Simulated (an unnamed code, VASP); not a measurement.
MgO: VASP beside the unnamed code

```xyz
2
Lattice="2.2981 0.0000 0.0000 0.0000 2.2981 0.0000 0.0000 0.0000 3.9679" Properties=species:S:1:pos:R:3 pbc="T T T"
Mg    1.1490    1.1490    0.9843
O     1.1490    1.1490    3.1490
```

Alike in both runs: task relaxation of cell and atoms; functional PBE; k mesh 8 × 8 × 4; occupations gaussian, width 0.1 eV; collinear spin.

|  | VASP | unnamed code |
| --- | --- | --- |
| version | VASP 6.6.1 | unnamed code |
| potentials or method | VASP PAW PBE potentials, release 64 (Mg, O), cutoff 600 eV | scalar-relativistic, plane waves, PAW |
| valence electrons in the cell | 8 | 16 |

VASP gave:

```
net moment per atom (μB)                                     : 0.00
relaxed volume (Å³/atom)                                     : 17.79
relaxed cell length with the largest relative difference (Å) : 3.156
```

Problem. Estimate the unnamed code's values.

Solution. net moment per atom (μB): 0.00; relaxed volume (Å³/atom): 39.07; relaxed cell length with the largest relative difference (Å): 4.657.

One of these differences is far larger than is usual between the two programs; its cause wasn't traced. VASP's potentials hold 8 valence electrons a cell and the unnamed code's 16, so a difference there can come from the potentials and not from the codes. The unnamed code's warnings: filled band counts differ across k points, seeded moment not kept.

The k mesh is coarse, so the values compare programs but aren't converged. Noted on VASP's run: the volume moved by over 15 %.

Time and hardware:

|  | VASP | unnamed code |
| --- | --- | --- |
| wall time | not given | 182 s |
| run on | 1 core | 1 thread |
| processor | AMD EPYC 9R45 (Zen 5) | Arm Neoverse V2 |
| launch command | `mpirun -np 1 vasp_std > vasp.out` | `dft run input.yaml --threads 1 --pin off --max-ram 2048MiB --backend cpu --events-out ev --progress --plain --runs-dir out` |

Each time is that of a single run on a shared host, so it is rough. The unnamed code's time covers its whole relaxation, of 33 steps. The unnamed code was a development build. These times show the scale of the cost.
